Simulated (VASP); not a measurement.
## PaSiPt: single point with PBEsol

The system is PaSiPt.

```
Pa Pt Si
1.0
     4.19781    0.00000    0.00000
    -2.09891    3.63541    0.00000
     0.00000    0.00000    4.52087
Pa Pt Si
1 1 1
Direct
  0.00000 0.00000 0.00000
  0.66667 0.33333 0.50000
  0.33333 0.66667 0.50000
```

```json
{
  "Program": "VASP 6.6.1",
  "Task": "single point",
  "Functional": "PBEsol",
  "Potentials or basis": "VASP PAW PBE potentials, release 64 (Pa, Pt, Si)",
  "Cutoff": "520 eV",
  "k mesh": "6 × 6 × 4",
  "Occupations": "gaussian, width 0.05 eV",
  "Spin": "collinear spin",
  "Starting moments": "[2.0, 0.0, 0.0] μB",
  "Dipole correction": "no",
  "Further INCAR settings": "ALGO = Normal; EDIFF = 1e-07; NBANDS = 24"
}
```

The pressure is -17.5 GPa. The band gap on the k mesh is zero (filled and empty bands overlap). The net moment is 0.98 μB per cell. The site moments are Pa +0.71; Pt +0.02; Si -0.01 μB and the valence electrons inside the program's atomic spheres are Pa 10.21; Pt 9.44; Si 1.59.

Stress tensor (GPa, compression positive):
```
-14.50   0.00   0.00
  0.00 -14.50   0.00
  0.00   0.00 -23.61
```

Levels at points of the mesh, in eV from the Fermi level:
Spin up:
```
           k point  band 12  band 13  band 14  band 15  band 16  band 17
(0.00, 0.00, 0.00)    -0.75     0.00     0.00     0.51     0.51     0.67
(0.50, 0.00, 0.00)    -0.87    -0.61    -0.04     0.01     0.31     0.47
(0.00, 0.00, 0.50)    -0.24    -0.06    -0.06     0.33     0.46     0.46
(0.50, 0.00, 0.50)    -1.72    -1.17    -0.24     0.28     0.28     0.29
```
Spin down:
| k point | band 11 | band 12 | band 13 | band 14 | band 15 | band 16 |
| --- | --- | --- | --- | --- | --- | --- |
| (0.00, 0.00, 0.00) | -0.91 | -0.37 | 0.30 | 0.30 | 0.82 | 0.82 |
| (0.50, 0.00, 0.00) | -3.46 | -0.70 | -0.50 | 0.30 | 0.34 | 0.60 |
| (0.00, 0.00, 0.50) | -2.78 | 0.23 | 0.25 | 0.25 | 0.63 | 0.80 |
| (0.50, 0.00, 0.50) | -2.77 | -1.61 | -0.92 | 0.04 | 0.58 | 0.60 |

It took 75 s on 1 thread of AMD EPYC 7R13 Processor (Zen 3), with other jobs on the host, peak memory 0.23 GiB.

Caveat: the stress differs along the axes, from -24 to -14 GPa; the PAW data sets were made with another functional, which shifts forces and pressure a little; spin-orbit coupling is left out, which moves the levels of the heavy elements.
